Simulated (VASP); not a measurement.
A run of VASP 6.6.1 is set up as follows.

File INCAR:

```
PREC     = Accurate       # precision mode
ENCUT    = 520            # plane-wave cutoff, eV
EDIFF    = 1E-6           # SCF threshold, eV
ISMEAR   = -1             # smearing method
SIGMA    = 0.02           # smearing width, eV
LREAL    = Auto         
LASPH    = T              # aspherical terms in the spheres
NELM     = 120            # most SCF steps
ALGO     = Normal         # electronic algorithm
ISIF     = 2              # what is computed and relaxed
LWAVE    = F              # write WAVECAR
LCHARG   = F              # write CHGCAR
GGA      = PE             # functional
IVDW     = 12             # dispersion correction
NBANDS   = 117            # bands
GGA_COMPAT= F
```

KPOINTS

```
regular mesh
0
Gamma
  2 2 1
```

File POSCAR:

```
Si10CO24
1.0
   -2.4985500000      4.3276160000      5.4574000000
    4.9971000000      0.0000000000      5.4574000000
    4.9971000000      8.6552310000      0.0000000000
C Si O
1 10 24
Direct
   -0.2119825704      0.2293498148      0.1573440574
    0.5932610246      0.0453821022      0.9957009926
    0.7155921554      0.2504594442      0.6534257652
    0.1590391533      0.1780799877      0.6570114207
    0.5761783816      0.0902373109      0.4520216984
    0.2665603515      0.7646231791      0.3572940061
    0.6746530857      0.6533989170      0.4293601767
    0.0937062103      0.5736394122      0.1999604060
    0.2427551643      0.7731100829      0.8688462349
    0.6692880251      0.6482179301      0.9182991689
    0.0898159977      0.6105766801      0.6845798629
    0.9583922806      0.2250502011      0.1056223955
    0.3470356772      0.0296865715      0.0976240670
    0.1002158245      0.7143522848      0.0332311632
    0.2881225881      1.0007816520      0.2515318283
    0.1975041184      0.3505674908      0.1895825793
    0.7097442826      0.1078507261      0.0739092102
    0.9528843124      0.1882250071      0.6287070332
    0.3382496122      0.1180643834      0.5166120426
    0.1084352413      0.7633056976      0.5174234997
    0.1752589833      1.0109419549      0.8085946429
    0.1763510223      0.3848420367      0.6696823568
    0.6649697060      0.1418082469      0.5580574870
    0.4860769262      0.6636460188      0.3771239285
    0.8676745276      0.5950005557      0.3021302183
    0.6421717687      0.2380988730      0.2795087940
    0.6618870137      0.4892224890      0.5875281860
    0.6725339091      0.8627739298      0.4495701495
    0.2151697243      0.6524983961      0.2695604610
    0.4734338960      0.7328584776      0.8571463773
    0.8616956408      0.6362702404      0.7775094804
    0.5945415197      0.1835605069      0.8268894969
    0.6361359567      0.4411469985      0.0342508311
    0.6817403487      0.8131108625      0.9914714649
    0.2212520194      0.6571800179      0.7642564619
```

Potentials or basis: VASP PAW PBE potentials, release 64 (C, Si, O).

Command:

```console
$ cat potpaw_PBE.64/C/POTCAR potpaw_PBE.64/Si/POTCAR potpaw_PBE.64/O/POTCAR > POTCAR
$ mpirun -np 1 vasp_std > vasp.out
```

(1) What does it give for the dispersion energy per atom?

(2) Estimate the pressure.

Results:

(1) -0.120 eV.

(2) -1.9 GPa.

Caveat: the k points lie up to 0.69 Å⁻¹ apart.

Timing: the PBE+D3(BJ) single point behind this (35 atoms in its input) took 18 min (wall time) on one MPI rank of virtual AMD Turin. The host was shared with other jobs.
